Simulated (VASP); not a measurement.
# Al (I4/mmm) in VASP: further runs

The runs below take Al through single point, with r2SCAN.

Program: VASP 6.6.1. These are calculated values, not measurements. Logs are shortened: lines on timing, memory, paths and dates and some standing lists are left out, and cuts for length are marked.

## (1) The cell of the first run

The structure is tetragonal, space group I4/mmm (No. 139). Conventional cell: a = 2.550 Å, b = 2.550 Å, c = 5.100 Å, α = 90.00°, β = 90.00°, γ = 90.00°. Al (site symmetry 4/mmm) has 12 Al at 2.55 to 3.12 Å within 3.4 Å.

## (2) Single point, r2SCAN

POSCAR

```
Al
1.0
    0.0000000000      1.8032519626      2.5497982752
    1.8032519626      0.0000000000      2.5497982752
    1.8032519626      1.8032519626      0.0000000000
Al
1
Direct
    0.0000000000      0.0000000000      0.0000000000
```

INCAR.step1

```
  PREC = Accurate
  ENCUT = 520
  ISMEAR = 0
  SIGMA = 0.2
  LREAL = False
  LASPH = True
  NELM = 100
  NBANDS = 8
  GGA = PE
  ALGO = Normal
  EDIFF = 1E-4
  LWAVE = True
  LCHARG = False
```

INCAR.step2

```
  PREC = Accurate
  ENCUT = 520
  EDIFF = 1E-6
  ISMEAR = 0
  SIGMA = 0.2
  LREAL = False
  LASPH = True
  NELM = 100
  ALGO = Normal
  ISIF = 2
  LWAVE = False
  LCHARG = True
  METAGGA = R2SCAN
  LMIXTAU = True
  LELF = True
  LVHAR = True
  NBANDS = 8
  ISTART = 1
```

KPOINTS

```
Automatic mesh
0
Gamma
  22 22 22
```

Potentials or basis: VASP PAW PBE potentials, release 64 (Al).

On the command line:

```sh
> cat potpaw_PBE.64/Al/POTCAR > POTCAR
> cp INCAR.step1 INCAR
> mpirun -np 1 vasp_std > vasp.out
> cp INCAR.step2 INCAR
> mpirun -np 1 vasp_std > vasp.out
```

OUTCAR:

```text
PREC = Accurate
   ENCUT = 520
   EDIFF = 1E-6
   ISMEAR = 0
   LREAL = False
   LASPH = True
   NELM = 100
   ISIF = 2
   METAGGA = R2SCAN
   ISTART = 1

 ion  position               nearest neighbor table
   1  0.000  0.000  0.000-

  LATTYP: Found a body centered tetragonal cell.
 ALAT       =     2.5501833819
 C/A-ratio  =     1.9996979773

  Lattice vectors:

 A1 = (  -1.8032519626,   0.0000000000,   2.5497982752)
 A2 = (   1.8032519626,   0.0000000000,   2.5497982752)
 A3 = (   0.0000000000,   1.8032519626,  -2.5497982752)

Analysis of symmetry for initial positions (statically):
=====================================================================
 Subroutine PRICEL returns:
 Original cell was already a primitive cell.

 Routine SETGRP: Setting up the symmetry group for a
 body centered tetragonal supercell.

 Subroutine GETGRP returns: Found 16 space group operations
 (whereof 16 operations were pure point group operations)
 out of a pool of 16 trial point group operations.

The static configuration has the point symmetry D_4h.

Analysis of symmetry for dynamics (positions and initial velocities):
=====================================================================
 Subroutine PRICEL returns:
 Original cell was already a primitive cell.

 Routine SETGRP: Setting up the symmetry group for a
 body centered tetragonal supercell.

 Subroutine GETGRP returns: Found 16 space group operations
 (whereof 16 operations were pure point group operations)
 out of a pool of 16 trial point group operations.

The dynamic configuration has the point symmetry D_4h.

 Subroutine INISYM returns: Found 16 space group operations
 (whereof 16 operations are pure point group operations),
 and found     1 'primitive' translations

----------------------------------------------------------------------------------------

                                     Primitive cell

  volume of cell :      16.5824

  direct lattice vectors                    reciprocal lattice vectors
     0.000000000  1.803251963  2.549798275    -0.277276837  0.277276837  0.196093944
     1.803251963  0.000000000  2.549798275     0.277276837 -0.277276837  0.196093944
     1.803251963  1.803251963  0.000000000     0.277276837  0.277276837 -0.196093944

  length of vectors
     3.123009588  3.123009588  2.550183382     0.438426417  0.438426417  0.438426417

  position of ions in fractional coordinates (direct lattice)
     0.000000000  0.000000000  0.000000000

  ion indices of the primitive-cell ions
   primitive index   ion index
                 1           1

----------------------------------------------------------------------------------------

 KPOINTS: Automatic mesh

Automatic generation of k-mesh.
 Grid dimensions read from file:
 generate k-points for:   22   22   22

 Generating k-lattice:

  Cartesian coordinates                     Fractional coordinates (reciprocal lattice)
    -0.012603493  0.012603493  0.008913361     0.045454545  0.000000000  0.000000000
     0.012603493 -0.012603493  0.008913361     0.000000000  0.045454545  0.000000000
     0.012603493  0.012603493 -0.008913361     0.000000000  0.000000000  0.045454545

  Length of vectors
     0.019928474  0.019928474  0.019928474

  Shift w.r.t. Gamma in fractional coordinates (k-lattice)
     0.000000000  0.000000000  0.000000000

 Subroutine IBZKPT returns following result:
 ===========================================

 Found    834 irreducible k-points:

 Following reciprocal coordinates:
            Coordinates               Weight
  0.000000  0.000000  0.000000      1.000000
  0.045455  0.000000  0.000000      8.000000
  0.090909  0.000000  0.000000      8.000000
  0.136364 -0.000000  0.000000      8.000000
  0.181818 -0.000000  0.000000      8.000000
  0.227273 -0.000000  0.000000      8.000000
[... 16 lines left out ...]
  0.500000  0.045455  0.000000      8.000000
 -0.454545  0.045455  0.000000      8.000000
 [... further k-points ...]
   k-points           NKPTS =    834   k-points in BZ     NKDIM =    834   number of bands    NBANDS=      8
   number of dos      NEDOS =    301   number of ions     NIONS =      1
   total plane-waves  NPLWV =  11520
   dimension x,y,z NGX =    24 NGY =   24 NGZ =   20
   dimension x,y,z NGXF=    48 NGYF=   48 NGZF=   40
   ions per type =               1
   NGX,Y,Z   is equivalent  to a cutoff of  12.78, 12.78, 13.04 a.u.
   NGXF,Y,Z  is equivalent  to a cutoff of  25.55, 25.55, 26.08 a.u.
 SYSTEM =  unknown system
   PREC   = accura    normal or accurate (medium, high low for compatibility)
   ISTART =      1    job   : 0-new  1-cont  2-samecut
   ICHARG =      0    charge: 1-file 2-atom 10-const
   ISPIN  =      1    spin polarized calculation?
   LNONCOLLINEAR =      F non collinear calculations
   LSORBIT =      F    spin-orbit coupling
   LASPH  =      T    aspherical Exc in radial PAW
   ENCUT  =  520.0 eV  38.22 Ry    6.18 a.u.   5.81  5.81  4.74*2*pi/ulx,y,z
   NELM   =    100;   NELMIN=  2; NELMDL=  0     # of ELM steps
   EDIFF  = 0.1E-05   stopping-criterion for ELM
   LREAL  =      F    real-space projection
   EDIFFG = 0.1E-04   stopping-criterion for IOM
   NSW    =      0    number of steps for IOM
   IBRION =     -1    ionic relax: 0-MD 1-quasi-New 2-CG
   NFREE  =      0    steps in history (QN), initial steepest desc. (CG)
   ISIF   =      2    stress and relaxation
   ISYM   =      2    0-nonsym 1-usesym 2-fastsym
   POTIM  = 0.5000    time-step for ionic-motion
   TEBEG  =    0.0;   TEEND  =   0.0 temperature during run
   PSTRESS=    0.0 pullay stress
   NELECT =       3.0000    total number of electrons
   NUPDOWN=      -1.0000    fix difference up-down
   EMIN   =  10.00;   EMAX   =-10.00  energy-range for DOS
   EFERMI =   0.00;   METHOD = LEGACY
   ISMEAR =     0;   SIGMA  =   0.20  broadening in eV -4-tet -1-fermi 0-gaus
   EFERMI_NEDOS =   21; number of points for ismear=-14 and -15
   IALGO  =     38    algorithm
   IMIX   =      4    mixing-type and parameters
     AMIX     =   0.40;   BMIX     =  1.00
     AMIX_MAG =   1.60;   BMIX_MAG =  1.00
  volume/ion in A,a.u.               =      16.58       111.90
  Fermi-wavevector in a.u.,A,eV,Ry     =   0.925903  1.749704 11.664236  0.857297
  Thomas-Fermi vector in A             =   2.051808
   LORBIT       =      0    0 simple, 1 ext, 2 COOP (PROOUT), +10 PAW based schemes
   METAGGA = R2SCAN    functional components
   LHFCALC =     F    Hartree Fock is set to
   AEXX    =    0.0000 exact exchange contribution
   IVDW    =     0    specifies the selected vdW correction
   LEPSILON=     F    determine dielectric tensor
   LRPA    =     F    only Hartree local field effects (RPA)
 non-spin polarized calculation
 Gauss-broadening in eV      SIGMA  =   0.20
  energy-cutoff  :      520.00
  volume of cell :       16.58
 maximum number of plane-waves:       482
   NGX = 11   NGY = 11   NGZ =  9

 number of electron       3.0000000 magnetization

 Free energy of the ion-electron system (eV)
  ---------------------------------------------------
  ext. energy  EPLUGINS =         0.00000000
  ---------------------------------------------------
  free energy    TOTEN  =        -6.39624649 eV

  energy without entropy =       -6.38819199  energy(sigma->0) =       -6.39221924

 E-fermi :   7.7981     XC(G=0): -10.8879

 val. band max:        7.7874398495   @ k =   0.5000   0.0909   0.2273
 cond. band min:       7.7985312207   @ k =  -0.3182   0.1364   0.4545
 fundamental gap:      0.0110913712
 Fermi energy:         7.7980707955

 k-point     1 :       0.0000    0.0000    0.0000
  band No.  band energies     occupation
      1      -3.8881      2.00000
      2      18.6476      0.00000
      3      18.7441      0.00000
      4      19.6560      0.00000
      5      23.7467      0.00000
      6      23.7467      0.00000
      7      24.2855      0.00000
      8      24.2855      0.00000

 k-point     2 :       0.0455    0.0000    0.0000
  band No.  band energies     occupation
      1      -3.8255      2.00000
      2      17.8246      0.00000
      3      19.2433      0.00000
      4      19.6223      0.00000
      5      23.1626      0.00000
      6      23.5353      0.00000
      7      24.1482      0.00000
      8      24.5984      0.00000

 k-point     3 :       0.0909    0.0000    0.0000
  band No.  band energies     occupation
      1      -3.6380      2.00000
      2      17.0236      0.00000
      3      18.1908      0.00000
      4      20.4286      0.00000
      5      21.8572      0.00000
      6      23.2638      0.00000
      7      24.6739      0.00000
      8      25.1739      0.00000

 k-point     4 :       0.1364   -0.0000    0.0000
  band No.  band energies     occupation
      1      -3.3260      2.00000
      2      16.2327      0.00000
      3      16.7823      0.00000
      4      20.0670      0.00000
      5      21.8907      0.00000
      6      23.0719      0.00000
      7      25.3256      0.00000
      8      25.8709      0.00000

 k-point     5 :       0.1818   -0.0000    0.0000
  band No.  band energies     occupation
      1      -2.8904      2.00000
      2      14.8350      0.00000
      3      15.8568      0.00000
      4      19.0763      0.00000
      5      22.6983      0.00000
      6      22.9747      0.00000
      7      26.0538      0.00000
      8      26.6714      0.00000
[... 177 lines left out ...]
 k-point    22 :       0.4545    0.0455    0.0000
  band No.  band energies     occupation
      1       1.5622      2.00000
      2       5.8021      2.00000
      3      12.9906      0.00000
      4      16.9095      0.00000
      5      23.4746      0.00000
      6      25.3934      0.00000
      7      27.2052      0.00000
      8      29.2978      0.00000

 k-point    23 :       0.5000    0.0455    0.0000
  band No.  band energies     occupation
      1       2.7048      2.00000
      2       4.4283      2.00000
      3      13.1013      0.00000
      4      16.5808      0.00000
      5      23.9838      0.00000
      6      25.8988      0.00000
      7      26.4746      0.00000
      8      28.6566      0.00000

 k-point    24 :      -0.4545    0.0455    0.0000
  band No.  band energies     occupation
      1       2.9166      2.00000
      2       4.1981      2.00000
      3      13.3220      0.00000
      4      16.3569      0.00000
      5      24.5061      0.00000
      6      25.9340      0.00000
      7      26.2713      0.00000
      8      28.1843      0.00000

 [... further k-points ...]

------------------------ aborting loop because EDIFF is reached ----------------------------------------

  FORCE on cell =-STRESS in cart. coord.  units (eV):
  Direction    XX          YY          ZZ          XY          YZ          ZX
  --------------------------------------------------------------------------------------
  -------------------------------------------------------------------------------------
  Total        1.7397810      1.7397810     -1.5323897      0.0000000      0.0000000      0.0000000
  in kB      168.0956674    168.0956674   -148.0577548      0.0000000      0.0000000      0.0000000
  external PRESSURE =      62.7111933 kB  Pullay stress =       0.0000000 kB

 VOLUME and BASIS-vectors are now :
 -----------------------------------------------------------------------------
  energy-cutoff  :      520.00
  volume of cell :       16.58
      direct lattice vectors                 reciprocal lattice vectors
     0.000000000  1.803251963  2.549798275    -0.277276837  0.277276837  0.196093944
     1.803251963  0.000000000  2.549798275     0.277276837 -0.277276837  0.196093944
     1.803251963  1.803251963  0.000000000     0.277276837  0.277276837 -0.196093944

 POSITION                                       TOTAL-FORCE (eV/Angst)
 -----------------------------------------------------------------------------------
      0.00000      0.00000      0.00000        -0.000000     -0.000000      0.000000
 -----------------------------------------------------------------------------------
    total drift:                               -0.000000     -0.000000      0.000000

  FREE ENERGIE OF THE ION-ELECTRON SYSTEM (eV)
  ---------------------------------------------------
  free  energy   TOTEN  =        -6.3962464900 eV

  energy  without entropy=       -6.3881919920  energy(sigma->0) =       -6.39221924
```

Run time: 3.7 min. Hardware: 1 thread of AMD EPYC 9R45 (Zen 5), shared host; peak memory 0.18 GiB.

Results:

```yaml
Free_energy: -6.3962 eV
Pressure: 6.3 GPa
Band_gap_on_the_k_mesh: zero (an odd number of electrons rules out a gap without spin polarisation)
```

Stress tensor (GPa, compression positive):
```
 16.81   0.00   0.00
  0.00  16.81   0.00
  0.00   0.00 -14.81
```

Levels at points of the mesh, in eV from the Fermi level:
```csv
k point,band 1,band 2,band 3,band 4,band 5
"(0.00, 0.00, 0.00)",-11.69,10.85,10.95,11.86,15.95
"(0.50, 0.00, 0.00)",-4.65,-3.93,6.61,7.41,16.82
"(0.50, 0.50, 0.00)",-6.02,-5.43,8.66,11.20,11.20
"(0.50, 0.00, 0.50)",-0.97,1.02,3.59,5.64,6.55
```

Caveat: the stress differs along the axes, from -15 to 17 GPa; the PAW data sets were made with another functional, which shifts forces and pressure a little.

(Part 1 of 2 ends here.)
